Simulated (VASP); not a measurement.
GeS, 12 atoms in the cell. The cell holds a slab with vacuum, 12 atoms: a = 3.679 Å, b = 4.358 Å, c = 28.332 Å, α = 90.00°, β = 90.00°, γ = 90.00°. 

```yaml
Program: VASP 6.6.1
Task: single point
Functional: PBE
Dispersion: D3(BJ)
Potentials_or_basis: VASP PAW PBE potentials, release 64 (Ge_d, S)
Cutoff: 410 eV
k_mesh: 7 × 6 × 1
Occupations: gaussian, width 0.05 eV
Spin: no spin polarisation
Dipole_correction: yes
Further_INCAR_settings: ALGO = Normal; EDIFF = 1e-06; NBANDS = 72; NELMDL = -8
```

Potentials or basis: VASP PAW PBE potentials, release 64 (Ge_d, S).

Launch:

```sh
$ cat potpaw_PBE.64/Ge_d/POTCAR potpaw_PBE.64/S/POTCAR > POTCAR
$ mpirun -np 1 vasp_std > vasp.out
```

Hardware: 1 thread of Intel(R) Xeon(R) 6975P-C (Granite Rapids) (shared host).

Problem. How long does it take, and how much memory?

Solution. It took 5.9 min on 1 thread of Intel(R) Xeon(R) 6975P-C (Granite Rapids) (shared host), peak memory 0.53 GiB. Counts: scf iterations 27, k points 16.
